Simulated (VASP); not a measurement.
Set up this calculation in VASP 6.6.1, as the native input.

```
Task                   : single point
Functional             : PBEsol
Potentials or basis    : VASP PAW PBE potentials, release 64 (Ga_d, N)
Cutoff                 : 520 eV
k mesh                 : 12 × 12 × 1
Occupations            : gaussian, width 0.04 eV
Spin                   : non-collinear spin, zero start, spin-orbit coupling
Starting moments       : [[0.0, 0.0, 0.0], [0.0, 0.0, 0.0]] μB
Dipole correction      : yes
Further INCAR settings : ALGO = Normal; EDIFF = 1e-06; NBANDS = 30; NELMDL = -8
```

The structure of GaN lies in POSCAR:

```
GaN
1.0
    3.1477925261      0.0000000000      0.0000000000
   -1.5738962631      2.7260682935      0.0000000000
    0.0000000000      0.0000000000     21.3200000000
Ga N
1 1
Direct
    0.3333333333      0.6666666667      0.6388484909
    0.0000000000      0.0000000000      0.6406815064
```

The input as run:

INCAR

```
ALGO     = Normal         # electronic algorithm
DIPOL    = 0.5 0.5 0.640
EDIFF    = 1E-6           # SCF threshold, eV
ENCUT    = 520            # plane-wave cutoff, eV
GGA      = PS             # functional
GGA_COMPAT= F            
IDIPOL   = 3            
ISIF     = 2              # what is computed and relaxed
ISMEAR   = 0              # smearing method
LASPH    = T              # aspherical terms in the spheres
LCHARG   = F              # write CHGCAR
LDIPOL   = T            
LORBIT   = 11             # projections on sites
LORBMOM  = T            
LREAL    = F              # projectors in reciprocal space
LSORBIT  = T              # spin-orbit coupling
LWAVE    = F              # write WAVECAR
MAGMOM   = 0 0 0 0 0 0    # initial moments
NBANDS   = 30             # bands
NELM     = 200            # most SCF steps
NELMDL   = -8           
PREC     = Accurate       # precision mode
SIGMA    = 0.04           # smearing width, eV
```

KPOINTS

```
k-points
0
Gamma
  12 12 1
```

Potentials or basis: VASP PAW PBE potentials, release 64 (Ga_d, N).

Command:

```bash
$ cat potpaw_PBE.64/Ga_d/POTCAR potpaw_PBE.64/N/POTCAR > POTCAR
$ mpirun -np 1 vasp_ncl > vasp.out
```

It gave:

- Largest force: 0.140 eV/Å
- Net moment: 0.00 μB per cell
- Valence electrons inside the program's atomic spheres: Ga 12.02; N 3.75

Caveat: the PAW data sets were made with another functional, which shifts forces and pressure a little.

It took 16 min on 1 thread of Oxide Virtual Turin-like Processor, with other jobs on the host, peak memory 0.73 GiB.
